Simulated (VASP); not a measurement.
Set up this calculation in VASP 6.6.1, as the native input.

```yaml
Task: single point
Functional: PBE
Potentials_or_basis: VASP PAW PBE potentials, release 64 (Si, W_sv)
Cutoff: 520 eV
k_mesh: 12 × 12 × 6
Occupations: gaussian, width 0.1 eV
Spin: no spin polarisation
Dipole_correction: no
Further_INCAR_settings: ALGO = Normal; EDIFF = 1e-07; NBANDS = 43
```

The structure of Si2W lies in POSCAR:

```
Si2W
1.0
    4.6139992413      0.0000000029      0.0000000000
   -2.3069996232      3.9958405546      0.0000000000
    0.0000000000      0.0000000000      6.6463548496
Si W
6 3
Direct
    0.8363400872      0.6726801743      0.5000000000
    0.1636599128      0.8363400872      0.8333333333
    0.6726801743      0.8363400872      0.1666666667
    0.1636599128      0.3273198257      0.5000000000
    0.8363400872      0.1636599128      0.8333333333
    0.3273198257      0.1636599128      0.1666666667
    0.0000000000      0.5000000000      0.1666666667
    0.5000000000      0.5000000000      0.8333333333
    0.5000000000      0.0000000000      0.5000000000
```

These files were run (other wordings do the same):

INCAR

```
  PREC = Accurate
  ENCUT = 520
  EDIFF = 1E-7
  ISMEAR = 0
  SIGMA = 0.1
  LREAL = F
  LASPH = T
  NELM = 100
  ALGO = Normal
  ISIF = 2
  LWAVE = F
  LCHARG = T
  GGA = PE
  LELF = T
  LVHAR = T
  NBANDS = 43
```

KPOINTS

```
Automatic mesh
0
Gamma
  12 12 6
```

Potentials or basis: VASP PAW PBE potentials, release 64 (Si, W_sv).

Command:

```bash
$ cat potpaw_PBE.64/Si/POTCAR potpaw_PBE.64/W_sv/POTCAR > POTCAR
$ mpirun -np 1 vasp_std > vasp.out
```

Results of the run:

| Quantity | Value |
| --- | --- |
| Pressure | 0.1 GPa |
| Largest force | 0.004 eV/Å |
| Band gap on the k mesh | 0.01 eV (least direct gap 0.64 eV) |

Caveat: spin-orbit coupling is left out, which moves the levels of the heavy elements.

Wall time 4 min on 1 thread of Intel(R) Xeon(R) 6975P-C (Granite Rapids), with other jobs on the host, peak memory 0.43 GiB.
